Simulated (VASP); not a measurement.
HgS (Metacinnabar):

```
Hg S
1.0
     0.00000    2.92585    2.92585
     2.92585    0.00000    2.92585
     2.92585    2.92585    0.00000
Hg S
1 1
Cartesian
  0.0000 0.0000 0.0000
  4.3888 4.3888 4.3888
```

Base run:

- Program: VASP 6.6.1
- Functional: PBE
- Potentials or basis: VASP PAW PBE potentials, release 64 (Hg, S)
- Cutoff: 500 eV
- k mesh: 8 × 8 × 8
- Occupations: gaussian, width 0.03 eV
- Spin: no spin polarisation

Its results: band gap on the k mesh zero (filled and empty bands touch); pressure 4.6 GPa.

Task: The run is repeated on the same cell with these changes: k mesh from 8 × 8 × 8 to 3 × 3 × 3; occupations from gaussian, width 0.03 eV to fermi-dirac, width 0.06 eV. What comes out?

Result: Band gap on the k mesh zero (filled and empty bands touch); pressure 5.6 GPa.

Caveats: some runs use coarse meshes; spin-orbit coupling is left out, which moves the levels of the heavy elements.

Cost: of two timed runs behind this (PBE single point; inputs of 2 atoms), the shorter needed 5.3 s of wall time and the longer 16 s, on one MPI rank of Intel Xeon Platinum 8488C (Sapphire Rapids). Launch command: `mpirun -np 1 vasp_std > vasp.out`. The hosts were shared with other jobs.
